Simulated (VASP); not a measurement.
Here is a VASP 6.6.1 calculation.

File INCAR:

```
SYSTEM = Li2S
PREC = Accurate
ENCUT = 750
EDIFF = 1E-7
ISMEAR = 0
SIGMA = 0.01
LREAL = .FALSE.
LASPH = .TRUE.
NELM = 120
ALGO = Normal
ISIF = 3
LWAVE = .FALSE.
LCHARG = .FALSE.
GGA = PS
IBRION = 2
NSW = 100
EDIFFG = -0.002
PSTRESS = 100.0
GGA_COMPAT = .FALSE.
NELMIN = 4
```

Contents of KPOINTS:

```
regular mesh
0
G
  8 8 8
  0 0 0
```

POSCAR

```
Li2S
1.0
    2.8273111141      2.8273111141      0.0000000000
   -2.8273111141      2.8273111141      0.0000000000
    0.0000000000      2.8273111141      2.8273111141
Li S
2 1
Direct
    0.2500000000      0.7500000000      0.5000000000
    0.7500000000      0.2500000000      0.5000000000
    0.0000000000      0.0000000000      0.0000000000
```

Potentials or basis: VASP PAW PBE potentials, release 64 (Li_sv, S).

Launch:

```console
$ cat potpaw_PBE.64/Li_sv/POTCAR potpaw_PBE.64/S/POTCAR > POTCAR
$ mpirun -np 1 vasp_std > vasp.out
```

(1) Predict the relaxed volume.

(2) Predict the relaxed cell.

(3) Estimate the band gap on the k mesh.

(4) Predict the space group after relaxing (to 0.1 Å).

Answers

(1) 12.73 Å³/atom.

(2) a = 3.780 Å, b = 3.780 Å, c = 3.780 Å, α = 60.00°, β = 60.00°, γ = 90.00°.

(3) 3.03 eV (least direct gap 4.90 eV).

(4) Fm-3m (No. 225).

Caveat: the cell is relaxed towards a set pressure, so the run minimises the enthalpy, not the energy; the volume moved by over 15 % at a fixed basis, so the end points are rough; the PAW data sets were made with another functional, which shifts forces and pressure a little.

The PBEsol cell relaxation behind this (3 atoms in its input) needed 46 s of wall time on one MPI rank of AMD EPYC 9R45 (Zen 5). The host was shared with other jobs, which can slow a run.
